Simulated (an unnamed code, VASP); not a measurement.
Al3Cu2 in VASP and in the unnamed code

File INCAR:

```
SYSTEM = Al3Cu2
PREC = Accurate
ENCUT = 520
EDIFF = 1E-7
ISMEAR = 0
SIGMA = 0.15
LREAL = .FALSE.
LASPH = .TRUE.
NELM = 80
ALGO = Fast
ISIF = 2
LWAVE = .FALSE.
LCHARG = .TRUE.
GGA = PS
LELF = .TRUE.
LVHAR = .TRUE.
NBANDS = 42
```

KPOINTS

```
Automatic mesh
0
G
  13 13 5
  0 0 0
```

Contents of POSCAR:

```
Al3Cu2
1.0
   -2.0492928026     -3.5494792536      0.0000000000
    2.0492928026     -3.5494792536      0.0000000000
    0.0000000000      0.0000000000      9.9642016679
Al Cu
6 4
Direct
    1.0000000000      1.0000000000      0.0000000000
    1.0000000000      1.0000000000      0.5000000000
    0.6666666667      0.6666666667      0.1757529930
    0.6666666667      0.6666666667      0.6757529930
    0.3333333333      0.3333333333      0.3242470070
    0.3333333333      0.3333333333      0.8242470070
    0.6666666667      0.6666666667      0.4211449954
    0.6666666667      0.6666666667      0.9211449954
    0.3333333333      0.3333333333      0.0788550046
    0.3333333333      0.3333333333      0.5788550046
```

Input for the unnamed code:

```yaml
crystal:
  lattice:
    - [-2.0492928026, -3.5494792536, 0.0]
    - [2.0492928026, -3.5494792536, 0.0]
    - [0.0, 0.0, 9.9642016679]
  atoms:
    - { symbol: Al, position: [1.0, 1.0, 0.0] }
    - { symbol: Al, position: [1.0, 1.0, 0.5] }
    - { symbol: Al, position: [0.6666666667, 0.6666666667, 0.175752993] }
    - { symbol: Al, position: [0.6666666667, 0.6666666667, 0.675752993] }
    - { symbol: Al, position: [0.3333333333, 0.3333333333, 0.324247007] }
    - { symbol: Al, position: [0.3333333333, 0.3333333333, 0.824247007] }
    - { symbol: Cu, position: [0.6666666667, 0.6666666667, 0.4211449954] }
    - { symbol: Cu, position: [0.6666666667, 0.6666666667, 0.9211449954] }
    - { symbol: Cu, position: [0.3333333333, 0.3333333333, 0.0788550046] }
    - { symbol: Cu, position: [0.3333333333, 0.3333333333, 0.5788550046] }
basis:
  ecutwfc: 420
kpoints:
  mp_grid: { grid: [13, 13, 5] }
hamiltonian:
  xc: pbesol
scf:
  occupations: { method: gaussian, width: 0.15 }
output:
  forces: true
  stress: true
  eigenvalues: true
  write_density: true
  write_potential: true
  elf: true
  volumetric_format: npy
```

Alike in both runs: task single point; functional PBEsol; k mesh 13 × 13 × 5; occupations gaussian, width 0.15 eV; no spin polarisation.

```csv
,VASP,unnamed code
version,VASP 6.6.1,unnamed code
potentials or method,"VASP PAW PBE potentials, release 64 (Al, Cu)","scalar-relativistic, plane waves, PAW"
plane-wave cutoff (eV),520,420
valence electrons in the cell,62,94
```

```tsv
	VASP	unnamed code	unnamed code less VASP
gap on the k mesh at the Fermi level (eV)	none	none	-
pressure (GPa)	0.4	0.0	-0.40
traceless stress, the component that is largest in VASP (GPa)	0.23	0.19	-0.039
```

VASP's potentials were made for PBE, not for PBEsol. A gap of «none» marks a metal or a gap that the smearing closes. VASP's potentials hold 62 valence electrons a cell and the unnamed code's 94, so a difference there can come from the potentials and not from the codes.

Time and hardware:

|  | VASP | unnamed code |
| --- | --- | --- |
| wall time | not given | 14 s |
| run on | 1 core | 2 threads |
| processor | Intel Xeon Platinum 8259CL (Skylake/Cascade Lake) | Intel Xeon 6975P-C (Granite Rapids) |
| launch command | `mpirun -np 1 vasp_std > vasp.out` | `dft run input.yaml --threads 2 --pin off --max-ram 5120MiB --backend cpu --events-out ev --progress --plain --runs-dir out` |

Each time is that of a single run on a shared host, so it is rough. A time includes anything else that the run computed. The unnamed code was a development build.
